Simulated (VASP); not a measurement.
# ZnS (F-43m) in VASP: single point with r2SCAN

Aim: the single point of ZnS with r2SCAN.

All numbers are computed with VASP 6.6.1; they aren't measurements. Logs are shortened: lines on timing, memory, paths and dates and some standing lists are left out, and cuts for length are marked.

**Measured values to compare with.**

“Electronic, vibrational, and thermodynamic properties of ZnS (zincblende and rocksalt structure)”, 2009, arxiv:0911.5022 quotes, for a bulk crystal of ZnS at 19 K: band gap 3.85 eV (direct).

The runs below are set against these values where they give the same quantity.

### 1 The cell of the first run

Symmetry: F-43m, No. 216, cubic system. The conventional cell has a = 5.389 Å, b = 5.389 Å, c = 5.389 Å, α = 90.00°, β = 90.00°, γ = 90.00°. Within 3.1 Å of Zn (site symmetry -43m) lie 4 S at 2.33 Å. Within 3.1 Å of S (site symmetry -43m) lie 4 Zn at 2.33 Å.

### 2 Single point, r2SCAN, collinear spin

File POSCAR:

```
ZnS
1.0
    0.0000000000      2.6945314214      2.6945314214
    2.6945314214      0.0000000000      2.6945314214
    2.6945314214      2.6945314214      0.0000000000
Zn S
1 1
Direct
    0.2500000000      0.2500000000      0.2500000000
    0.0000000000      0.0000000000      0.0000000000
```

File INCAR.step1:

```
PREC = Accurate ; ENCUT = 550
ISMEAR = 0 ; SIGMA = 0.02
LREAL = F ; LASPH = T
NELM = 200 ; ISPIN = 2
MAGMOM = 0.2 0.2 ; NBANDS = 20
GGA = PE ; ALGO = Normal
EDIFF = 1E-5 ; LWAVE = T
LCHARG = F ; GGA_COMPAT = F
```

File INCAR.step2:

```
PREC = Accurate ; ENCUT = 550
EDIFF = 1E-6 ; ISMEAR = 0
SIGMA = 0.02 ; LREAL = F
LASPH = T ; NELM = 200
ALGO = Normal ; ISIF = 2
LWAVE = F ; LCHARG = T
ISPIN = 2 ; MAGMOM = 0.2 0.2
LORBIT = 11 ; METAGGA = R2SCAN
LMIXTAU = T ; LELF = T
LVHAR = T ; NBANDS = 20
ISTART = 1 ; GGA_COMPAT = F
```

File KPOINTS:

```
Automatic mesh
0
Gamma
  10 10 10
```

Potentials or basis: VASP PAW PBE potentials, release 64 (Zn, S).

Started as:

```sh
$ cat potpaw_PBE.64/Zn/POTCAR potpaw_PBE.64/S/POTCAR > POTCAR
$ cp INCAR.step1 INCAR
$ mpirun -np 1 vasp_std > vasp.out
$ cp INCAR.step2 INCAR
$ mpirun -np 1 vasp_std > vasp.out
```

OUTCAR:

```text
PREC = Accurate
   ENCUT = 550
   EDIFF = 1E-6
   ISMEAR = 0
   LREAL = F
   LASPH = T
   NELM = 200
   ISIF = 2
   ISPIN = 2
   LORBIT = 11
   METAGGA = R2SCAN
   ISTART = 1

 ion  position               nearest neighbor table
   1  0.250  0.250  0.250-   2 2.33   2 2.33   2 2.33   2 2.33
   2  0.000  0.000  0.000-   1 2.33   1 2.33   1 2.33   1 2.33

  LATTYP: Found a face centered cubic cell.
 ALAT       =     5.3890628428

  Lattice vectors:

 A1 = (   0.0000000000,   2.6945314214,   2.6945314214)
 A2 = (   2.6945314214,   0.0000000000,   2.6945314214)
 A3 = (   2.6945314214,   2.6945314214,   0.0000000000)

Analysis of symmetry for initial positions (statically):
=====================================================================
 Subroutine PRICEL returns:
 Original cell was already a primitive cell.

 Routine SETGRP: Setting up the symmetry group for a
 face centered cubic supercell.

 Subroutine GETGRP returns: Found 24 space group operations
 (whereof 24 operations were pure point group operations)
 out of a pool of 48 trial point group operations.

The static configuration has the point symmetry T_d .

Analysis of symmetry for dynamics (positions and initial velocities):
=====================================================================
 Subroutine PRICEL returns:
 Original cell was already a primitive cell.

 Routine SETGRP: Setting up the symmetry group for a
 face centered cubic supercell.

 Subroutine GETGRP returns: Found 24 space group operations
 (whereof 24 operations were pure point group operations)
 out of a pool of 48 trial point group operations.

The dynamic configuration has the point symmetry T_d .

Analysis of structural, dynamic, and magnetic symmetry:
=====================================================================
 Subroutine PRICEL returns:
 Original cell was already a primitive cell.

 Routine SETGRP: Setting up the symmetry group for a
 face centered cubic supercell.

 Subroutine GETGRP returns: Found 24 space group operations
 (whereof 24 operations were pure point group operations)
 out of a pool of 48 trial point group operations.

The overall configuration has the point symmetry T_d .

 Subroutine INISYM returns: Found 24 space group operations
 (whereof 24 operations are pure point group operations),
 and found     1 'primitive' translations

[... 116 lines left out ...]
  Fermi-wavevector in a.u.,A,eV,Ry     =   1.263783  2.388203 21.730501  1.597147
  Thomas-Fermi vector in A             =   2.397122
   LORBIT       =     11    0 simple, 1 ext, 2 COOP (PROOUT), +10 PAW based schemes
   METAGGA = R2SCAN    functional components
   LHFCALC =     F    Hartree Fock is set to
   AEXX    =    0.0000 exact exchange contribution
   IVDW    =     0    specifies the selected vdW correction
   LEPSILON=     F    determine dielectric tensor
   LRPA    =     F    only Hartree local field effects (RPA)
 spin polarized calculation
 Gauss-broadening in eV      SIGMA  =   0.02
  energy-cutoff  :      550.00
  volume of cell :       39.13
 maximum number of plane-waves:      1167
 NGX is ok and might be reduce to    30

 number of electron      18.0000017 magnetization      -0.0000000

 number of electron      18.0000017 magnetization       0.0000000

 Free energy of the ion-electron system (eV)
  ---------------------------------------------------
  ext. energy  EPLUGINS =         0.00000000
  ---------------------------------------------------
  free energy    TOTEN  =       -18.86655852 eV

  energy without entropy =      -18.86655852  energy(sigma->0) =      -18.86655852

 E-fermi :   2.0535     XC(G=0): -10.3263

 val. band max:        1.9089989627   @ k =   0.0000   0.0000   0.0000
 cond. band min:       4.6225260451   @ k =   0.0000   0.0000   0.0000
 fundamental gap:      2.7135270824
 Fermi energy:         2.0535417144

 spin component 1

 k-point     1 :       0.0000    0.0000    0.0000
  band No.  band energies     occupation
      1     -11.8263      1.00000
      2      -4.6235      1.00000
      3      -4.6235      1.00000
      4      -4.6235      1.00000
      5      -4.0673      1.00000
      6      -4.0673      1.00000
[... 541 lines left out ...]
     19      21.4914      0.00000
     20      22.4436      0.00000

 [... further k-points ...]

 spin component 2

 k-point     1 :       0.0000    0.0000    0.0000
  band No.  band energies     occupation
      1     -11.8263      1.00000
      2      -4.6235      1.00000
      3      -4.6235      1.00000
      4      -4.6235      1.00000
      5      -4.0673      1.00000
      6      -4.0673      1.00000
[... 541 lines left out ...]
     19      21.4914      0.00000
     20      22.4436      0.00000

 [... further k-points ...]

------------------------ aborting loop because EDIFF is reached ----------------------------------------

  FORCE on cell =-STRESS in cart. coord.  units (eV):
  Direction    XX          YY          ZZ          XY          YZ          ZX
  --------------------------------------------------------------------------------------
  -------------------------------------------------------------------------------------
  Total       -0.0012480     -0.0012480     -0.0012480     -0.0000000      0.0000000      0.0000000
  in kB       -0.0511037     -0.0511037     -0.0511037     -0.0000000      0.0000000      0.0000000
  external PRESSURE =      -0.0511037 kB  Pullay stress =       0.0000000 kB

 VOLUME and BASIS-vectors are now :
 -----------------------------------------------------------------------------
  energy-cutoff  :      550.00
  volume of cell :       39.13
      direct lattice vectors                 reciprocal lattice vectors
     0.000000000  2.694531421  2.694531421    -0.185561020  0.185561020  0.185561020
     2.694531421  0.000000000  2.694531421     0.185561020 -0.185561020  0.185561020
     2.694531421  2.694531421  0.000000000     0.185561020  0.185561020 -0.185561020

 POSITION                                       TOTAL-FORCE (eV/Angst)
 -----------------------------------------------------------------------------------
      1.34727      1.34727      1.34727        -0.000000     -0.000000     -0.000000
      0.00000      0.00000      0.00000         0.000000      0.000000      0.000000
 -----------------------------------------------------------------------------------
    total drift:                                0.000001      0.000001      0.000001

  FREE ENERGIE OF THE ION-ELECTRON SYSTEM (eV)
  ---------------------------------------------------
  free  energy   TOTEN  =       -18.8665585198 eV

  energy  without entropy=      -18.8665585198  energy(sigma->0) =      -18.86655852

 total charge

# of ion       s       p       d       tot
------------------------------------------
    1        0.503   0.481   9.818  10.802
    2        1.303   2.469   0.000   3.772
--------------------------------------------------
tot          1.805   2.950   9.818  14.574

 magnetization (x)

# of ion       s       p       d       tot
------------------------------------------
    1       -0.000  -0.000   0.000  -0.000
    2       -0.000  -0.000   0.000  -0.000
--------------------------------------------------
tot         -0.000  -0.000   0.000  -0.000
```

OUTCAR.step1:

```text
PREC = Accurate
   ENCUT = 550
   ISMEAR = 0
   LREAL = F
   LASPH = T
[... 1348 lines left out ...]
 -----------------------------------------------------------------------------------
      1.34727      1.34727      1.34727        -0.000000     -0.000000     -0.000000
      0.00000      0.00000      0.00000         0.000000      0.000000      0.000000
 -----------------------------------------------------------------------------------
    total drift:                                0.000000      0.000000      0.000000

  FREE ENERGIE OF THE ION-ELECTRON SYSTEM (eV)
  ---------------------------------------------------
  free  energy   TOTEN  =        -6.8430334477 eV

  energy  without entropy=       -6.8430334477  energy(sigma->0) =       -6.84303345
```

OSZICAR.step1:

```text
N       E                     dE             d eps       ncg     rms          rms(c)
DAV:   1     0.104553890998E+03    0.10455E+03   -0.79459E+03  3764   0.107E+03
DAV:   2     0.170801937377E+01   -0.10285E+03   -0.93330E+02  3872   0.260E+02
DAV:   3    -0.712859539002E+01   -0.88366E+01   -0.87030E+01  4484   0.663E+01
DAV:   4    -0.725303759706E+01   -0.12444E+00   -0.12428E+00  4344   0.769E+00
DAV:   5    -0.725375206967E+01   -0.71447E-03   -0.71444E-03  4288   0.612E-01    0.713E+00
DAV:   6    -0.686588391345E+01    0.38787E+00   -0.51141E-01  5184   0.242E+01    0.543E+00
DAV:   7    -0.684286518363E+01    0.23019E-01   -0.17721E-01  4292   0.349E+00    0.290E+00
DAV:   8    -0.684258335407E+01    0.28183E-03   -0.73863E-03  4756   0.977E-01    0.935E-01
DAV:   9    -0.684298851847E+01   -0.40516E-03   -0.18659E-03  4148   0.305E-01    0.268E-01
DAV:  10    -0.684293342160E+01    0.55097E-04   -0.17011E-04  4376   0.117E-01    0.881E-02
DAV:  11    -0.684298185367E+01   -0.48432E-04   -0.22570E-05  4152   0.505E-02    0.520E-02
DAV:  12    -0.684303371376E+01   -0.51860E-04   -0.52898E-05  3940   0.464E-02    0.227E-02
DAV:  13    -0.684303344766E+01    0.26610E-06   -0.12466E-06  3112   0.127E-02
   1 F= -.68430334E+01 E0= -.68430334E+01  d E =-.290879E-16  mag=     0.0000
```

It took 8.4 min on 1 thread of Intel Xeon 8259CL, shared host; peak memory 0.24 GiB.

Results:

- Free energy: -18.8666 eV
- Pressure: 0.0 GPa
- Band gap on the k mesh: 2.71 eV
- Net moment: 0.00 μB per cell
- Valence electrons inside the program's atomic spheres: Zn 10.80; S 3.77

Caveat: the PAW data sets were made with another functional, which shifts forces and pressure a little.

### 3 Comparison with measurements

Step 2. Measured gap of ZnS: 3.85 eV (direct; 19 K; quoted in “Electronic, vibrational, and thermodynamic properties of ZnS (zincblende and rocksalt structure)”, 2009, arxiv:0911.5022). This calculation gives 2.71 eV (-1.14 eV). The value is that of r2SCAN, without temperature or zero-point motion.
